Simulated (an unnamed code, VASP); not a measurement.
## One calculation of B5P, two programs

File INCAR:

```
PREC = Accurate
ENCUT = 500
EDIFF = 1E-7
ISMEAR = 0
SIGMA = 0.1
LREAL = False
LASPH = True
NELM = 120
ALGO = Normal
ISIF = 3
LWAVE = False
LCHARG = False
GGA = PE
IBRION = 2
NSW = 100
EDIFFG = -0.01
GGA_COMPAT = False
NELMIN = 4
```

KPOINTS

```
Automatic mesh
0
Gamma
  12 12 6
```

File POSCAR:

```
B5P
1.0
    3.3015129375      0.0000000000      0.0000000000
   -1.6507564687      2.8591940748      0.0000000000
    0.0000000000      0.0000000000      6.1717461260
B P
5 1
Direct
    0.1658717266      0.8341282734      0.9541385141
    0.1658717266      0.3317434533      0.9541385141
    0.6682565467      0.8341282734      0.9541385141
    0.6666666667      0.3333333333      0.5212805090
    0.6666666667      0.3333333333      0.8095462865
    0.3333333333      0.6666666667      0.4345657121
```

Input for the unnamed code:

```yaml
crystal:
  lattice:
    - [3.3015129375, 0.0, 0.0]
    - [-1.6507564687, 2.8591940748, 0.0]
    - [0.0, 0.0, 6.171746126]
  atoms:
    - { symbol: B, position: [0.1658717266, 0.8341282734, 0.9541385141] }
    - { symbol: B, position: [0.1658717266, 0.3317434533, 0.9541385141] }
    - { symbol: B, position: [0.6682565467, 0.8341282734, 0.9541385141] }
    - { symbol: B, position: [0.6666666667, 0.3333333333, 0.521280509] }
    - { symbol: B, position: [0.6666666667, 0.3333333333, 0.8095462865] }
    - { symbol: P, position: [0.3333333333, 0.6666666667, 0.4345657121] }
basis:
  ecutwfc: 420
kpoints:
  mp_grid: { grid: [12, 12, 6] }
hamiltonian:
  xc: pbe
scf:
  occupations: { method: gaussian, width: 0.1 }
output:
  forces: true
  stress: true
  eigenvalues: true
  write_density: true
  write_potential: true
  elf: true
  volumetric_format: npy
relax:
  adjacent_minimum: "off"
  f_tol: 0.01
  max_steps: 80
  cell: { stress_tol: 0.05 }
```

Alike in both runs: task relaxation of cell and atoms; functional PBE; k mesh 12 × 12 × 6; occupations gaussian, width 0.1 eV; no spin polarisation.

|  | VASP | unnamed code |
| --- | --- | --- |
| version | VASP 6.6.1 | unnamed code |
| potentials or method | VASP PAW PBE potentials, release 64 (B, P) | scalar-relativistic, plane waves, PAW |
| plane-wave cutoff (eV) | 500 | 420 |
| valence electrons in the cell | 20 | 20 |

```csv
,VASP,unnamed code,unnamed code less VASP
"gap on the k mesh at the Fermi level, each at its own relaxed structure (eV)",none,none,-
relaxed volume (Å³/atom),9.93,9.93,-0.003
relaxed length of the cell vector where the two differ most in proportion (Å),6.333,6.330,-0.0034
```

A gap of «none» marks a metal or a gap that the smearing closes.

Time and hardware:

- unnamed code: 157 s of wall time on 1 thread of an Intel Xeon at 2.5 GHz (Skylake/Cascade Lake), started by `dft run input.yaml --threads 1 --pin off --max-ram 2560MiB --backend cpu --events-out ev --progress --plain --runs-dir out`.

Each time is that of a single run on a host shared with other jobs, which can slow it. The unnamed code's time covers its whole relaxation, of 8 steps. The unnamed code was a development build. These times show the scale of the cost.
